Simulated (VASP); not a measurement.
# InP (F-43m) in VASP: single point with PBEsol

Aim: the single point of InP with PBEsol.

All numbers are computed with VASP 6.6.1; they aren't measurements. Logs are shortened: lines on timing, memory, paths and dates and some standing lists are left out, and cuts for length are marked.

## 1. The cell of the first run

It takes space group F-43m (No. 216, cubic). Conventional cell: a = 5.861 Å, b = 5.861 Å, c = 5.861 Å, α = 90.00°, β = 90.00°, γ = 90.00°. In (site symmetry -43m) has 4 P at 2.54 Å within 3.3 Å. Within 3.3 Å of P (site symmetry -43m) lie 4 In at 2.54 Å.

## 2. Single point, PBEsol

The input, INCAR:

```
SYSTEM = InP
  ALGO = Normal
  EDIFF = 1E-6
  ENCUT = 500
  GGA = PS
  GGA_COMPAT = .FALSE.
  ISIF = 2
  ISMEAR = 0
  LASPH = .TRUE.
  LCHARG = .FALSE.
  LREAL = .FALSE.
  LWAVE = .FALSE.
  NBANDS = 16
  NELM = 120
  PREC = Accurate
  SIGMA = 0.01
```

The input, KPOINTS:

```
k-points
0
G
  3 3 3
  0 0 0
```

The input, POSCAR:

```
InP
1.0
    0.0000000000      2.9305000000      2.9305000000
    2.9305000000      0.0000000000      2.9305000000
    2.9305000000      2.9305000000      0.0000000000
In P
1 1
Direct
    0.0000000000      0.0000000000      0.0000000000
    0.2500000000      0.2500000000      0.2500000000
```

Potentials or basis: VASP PAW PBE potentials, release 64 (In_d, P).

Command:

```bash
$ cat potpaw_PBE.64/In_d/POTCAR potpaw_PBE.64/P/POTCAR > POTCAR
$ mpirun -np 1 vasp_std > vasp.out
```

OUTCAR:

```text
SYSTEM = InP
   EDIFF = 1E-6
   ENCUT = 500
   GGA = PS
   ISIF = 2
   ISMEAR = 0
   LASPH = .TRUE.
   LREAL = .FALSE.
   NELM = 120
   PREC = Accurate

 ion  position               nearest neighbor table
   1  0.000  0.000  0.000-   2 2.54   2 2.54   2 2.54   2 2.54
   2  0.250  0.250  0.250-   1 2.54   1 2.54   1 2.54   1 2.54

  LATTYP: Found a face centered cubic cell.
 ALAT       =     5.8610000000

  Lattice vectors:

 A1 = (   0.0000000000,   2.9305000000,   2.9305000000)
 A2 = (   2.9305000000,   0.0000000000,   2.9305000000)
 A3 = (   2.9305000000,   2.9305000000,   0.0000000000)

Analysis of symmetry for initial positions (statically):
=====================================================================
 Subroutine PRICEL returns:
 Original cell was already a primitive cell.

 Routine SETGRP: Setting up the symmetry group for a
 face centered cubic supercell.

 Subroutine GETGRP returns: Found 24 space group operations
 (whereof 24 operations were pure point group operations)
 out of a pool of 48 trial point group operations.

The static configuration has the point symmetry T_d .

Analysis of symmetry for dynamics (positions and initial velocities):
=====================================================================
 Subroutine PRICEL returns:
 Original cell was already a primitive cell.

 Routine SETGRP: Setting up the symmetry group for a
 face centered cubic supercell.

 Subroutine GETGRP returns: Found 24 space group operations
 (whereof 24 operations were pure point group operations)
 out of a pool of 48 trial point group operations.

The dynamic configuration has the point symmetry T_d .

 Subroutine INISYM returns: Found 24 space group operations
 (whereof 24 operations are pure point group operations),
 and found     1 'primitive' translations

----------------------------------------------------------------------------------------

                                     Primitive cell

  volume of cell :      50.3333

  direct lattice vectors                    reciprocal lattice vectors
     0.000000000  2.930500000  2.930500000    -0.170619348  0.170619348  0.170619348
     2.930500000  0.000000000  2.930500000     0.170619348 -0.170619348  0.170619348
     2.930500000  2.930500000  0.000000000     0.170619348  0.170619348 -0.170619348

  length of vectors
     4.144352845  4.144352845  4.144352845     0.295521380  0.295521380  0.295521380

  position of ions in fractional coordinates (direct lattice)
     0.000000000  0.000000000  0.000000000
     0.250000000  0.250000000  0.250000000

  ion indices of the primitive-cell ions
   primitive index   ion index
                 1           1
                 2           2

----------------------------------------------------------------------------------------

 KPOINTS: k-points

Automatic generation of k-mesh.
 Grid dimensions read from file:
 generate k-points for:    3    3    3

 Generating k-lattice:

  Cartesian coordinates                     Fractional coordinates (reciprocal lattice)
    -0.056873116  0.056873116  0.056873116     0.333333333  0.000000000  0.000000000
     0.056873116 -0.056873116  0.056873116     0.000000000  0.333333333  0.000000000
     0.056873116  0.056873116 -0.056873116     0.000000000  0.000000000  0.333333333

  Length of vectors
     0.098507127  0.098507127  0.098507127

  Shift w.r.t. Gamma in fractional coordinates (k-lattice)
     0.000000000  0.000000000  0.000000000

 Subroutine IBZKPT returns following result:
 ===========================================

 Found      4 irreducible k-points:

 Following reciprocal coordinates:
            Coordinates               Weight
  0.000000  0.000000  0.000000      1.000000
  0.333333  0.000000  0.000000      8.000000
  0.333333  0.333333  0.000000      6.000000
 -0.333333  0.333333  0.000000     12.000000
   k-points           NKPTS =      4   k-points in BZ     NKDIM =      4   number of bands    NBANDS=     16
   number of dos      NEDOS =    301   number of ions     NIONS =      2
   total plane-waves  NPLWV =  27000
   dimension x,y,z NGX =    30 NGY =   30 NGZ =   30
   dimension x,y,z NGXF=    60 NGYF=   60 NGZF=   60
   ions per type =               1   1
   NGX,Y,Z   is equivalent  to a cutoff of  12.03, 12.03, 12.03 a.u.
   NGXF,Y,Z  is equivalent  to a cutoff of  24.07, 24.07, 24.07 a.u.
 SYSTEM =  InP
   PREC   = accura    normal or accurate (medium, high low for compatibility)
   ISTART =      0    job   : 0-new  1-cont  2-samecut
   ICHARG =      2    charge: 1-file 2-atom 10-const
   ISPIN  =      1    spin polarized calculation?
   LNONCOLLINEAR =      F non collinear calculations
   LSORBIT =      F    spin-orbit coupling
   LASPH  =      T    aspherical Exc in radial PAW
   ENCUT  =  500.0 eV  36.75 Ry    6.06 a.u.   7.56  7.56  7.56*2*pi/ulx,y,z
   NELM   =    120;   NELMIN=  2; NELMDL= -5     # of ELM steps
   EDIFF  = 0.1E-05   stopping-criterion for ELM
   LREAL  =      F    real-space projection
   EDIFFG = 0.1E-04   stopping-criterion for IOM
   NSW    =      0    number of steps for IOM
   IBRION =     -1    ionic relax: 0-MD 1-quasi-New 2-CG
   NFREE  =      0    steps in history (QN), initial steepest desc. (CG)
   ISIF   =      2    stress and relaxation
   ISYM   =      2    0-nonsym 1-usesym 2-fastsym
   POTIM  = 0.5000    time-step for ionic-motion
   TEBEG  =    0.0;   TEEND  =   0.0 temperature during run
   PSTRESS=    0.0 pullay stress
   NELECT =      18.0000    total number of electrons
   NUPDOWN=      -1.0000    fix difference up-down
   EMIN   =  10.00;   EMAX   =-10.00  energy-range for DOS
   EFERMI =   0.00;   METHOD = LEGACY
   ISMEAR =     0;   SIGMA  =   0.01  broadening in eV -4-tet -1-fermi 0-gaus
   EFERMI_NEDOS =   21; number of points for ismear=-14 and -15
   IALGO  =     38    algorithm
   IMIX   =      4    mixing-type and parameters
     AMIX     =   0.40;   BMIX     =  1.00
     AMIX_MAG =   1.60;   BMIX_MAG =  1.00
  volume/ion in A,a.u.               =      25.17       169.83
  Fermi-wavevector in a.u.,A,eV,Ry     =   1.162021  2.195901 18.371846  1.350293
  Thomas-Fermi vector in A             =   2.298587
   LORBIT       =      0    0 simple, 1 ext, 2 COOP (PROOUT), +10 PAW based schemes
   GGA     = PS    functional components
   LHFCALC =     F    Hartree Fock is set to
   AEXX    =    0.0000 exact exchange contribution
   IVDW    =     0    specifies the selected vdW correction
   LEPSILON=     F    determine dielectric tensor
   LRPA    =     F    only Hartree local field effects (RPA)
 non-spin polarized calculation
 Gauss-broadening in eV      SIGMA  =   0.01
  energy-cutoff  :      500.00
  volume of cell :       50.33
 maximum number of plane-waves:      1283
 NGX is ok and might be reduce to    30
   NGX = 15   NGY = 15   NGZ = 15

 number of electron      18.0000009 magnetization

 Free energy of the ion-electron system (eV)
  ---------------------------------------------------
  ext. energy  EPLUGINS =         0.00000000
  ---------------------------------------------------
  free energy    TOTEN  =        -8.73586669 eV

  energy without entropy =       -8.73586669  energy(sigma->0) =       -8.73586669

 E-fermi :   5.3022     XC(G=0):  -9.4277

 val. band max:        5.2198253652   @ k =   0.0000   0.0000   0.0000
 cond. band min:       5.7922808153   @ k =   0.0000   0.0000   0.0000
 fundamental gap:      0.5724554501
 Fermi energy:         5.3022029762

 k-point     1 :       0.0000    0.0000    0.0000
  band No.  band energies     occupation
      1      -9.0640      2.00000
      2      -9.0640      2.00000
      3      -9.0640      2.00000
      4      -8.9159      2.00000
      5      -8.9159      2.00000
      6      -6.3462      2.00000
[... 8 lines left out ...]
     15      14.5807      0.00000
     16      14.5807      0.00000

 k-point     2 :       0.3333    0.0000    0.0000
  band No.  band energies     occupation
      1      -9.1511      2.00000
      2      -9.0320      2.00000
      3      -9.0320      2.00000
      4      -8.9087      2.00000
      5      -8.9087      2.00000
      6      -5.2074      2.00000
[... 8 lines left out ...]
     15      14.1892      0.00000
     16      14.1892      0.00000

 k-point     3 :       0.3333    0.3333    0.0000
  band No.  band energies     occupation
      1      -9.2047      2.00000
      2      -8.9862      2.00000
      3      -8.9862      2.00000
      4      -8.9536      2.00000
      5      -8.8893      2.00000
      6      -4.8209      2.00000
[... 8 lines left out ...]
     15      15.4792      0.00000
     16      18.3444      0.00000

 k-point     4 :      -0.3333    0.3333    0.0000
  band No.  band energies     occupation
      1      -9.2005      2.00000
      2      -9.0038      2.00000
      3      -8.9842      2.00000
      4      -8.9302      2.00000
      5      -8.9038      2.00000
      6      -4.0590      2.00000
[... 8 lines left out ...]
     15      14.3073      0.00000
     16      18.1997      0.00000

------------------------ aborting loop because EDIFF is reached ----------------------------------------

  FORCE on cell =-STRESS in cart. coord.  units (eV):
  Direction    XX          YY          ZZ          XY          YZ          ZX
  --------------------------------------------------------------------------------------
  -------------------------------------------------------------------------------------
  Total        0.4607824      0.4607824      0.4607824      0.0000000      0.0000000     -0.0000000
  in kB       14.6673375     14.6673375     14.6673375      0.0000000      0.0000000     -0.0000000
  external PRESSURE =      14.6673375 kB  Pullay stress =       0.0000000 kB

 VOLUME and BASIS-vectors are now :
 -----------------------------------------------------------------------------
  energy-cutoff  :      500.00
  volume of cell :       50.33
      direct lattice vectors                 reciprocal lattice vectors
     0.000000000  2.930500000  2.930500000    -0.170619348  0.170619348  0.170619348
     2.930500000  0.000000000  2.930500000     0.170619348 -0.170619348  0.170619348
     2.930500000  2.930500000  0.000000000     0.170619348  0.170619348 -0.170619348

 POSITION                                       TOTAL-FORCE (eV/Angst)
 -----------------------------------------------------------------------------------
      0.00000      0.00000      0.00000        -0.000000     -0.000000     -0.000000
      1.46525      1.46525      1.46525         0.000000      0.000000      0.000000
 -----------------------------------------------------------------------------------
    total drift:                                0.000000      0.000000      0.000000

  FREE ENERGIE OF THE ION-ELECTRON SYSTEM (eV)
  ---------------------------------------------------
  free  energy   TOTEN  =        -8.7358666880 eV

  energy  without entropy=       -8.7358666880  energy(sigma->0) =       -8.73586669
```

Wall time 7.4 s (1 thread of Intel Xeon Platinum 8375C at 2.90GHz (Ice Lake), shared host); peak memory 0.16 GiB.

What came out:

```yaml
Free_energy: -8.7359 eV
Pressure: 1.5 GPa
Band_gap_on_the_k_mesh: 0.57 eV, direct
```

Caveat: the k points lie up to 0.62 Å⁻¹ apart; the PAW data sets were made with another functional, which shifts forces and pressure a little; spin-orbit coupling is left out, which moves the levels of the heavy elements.
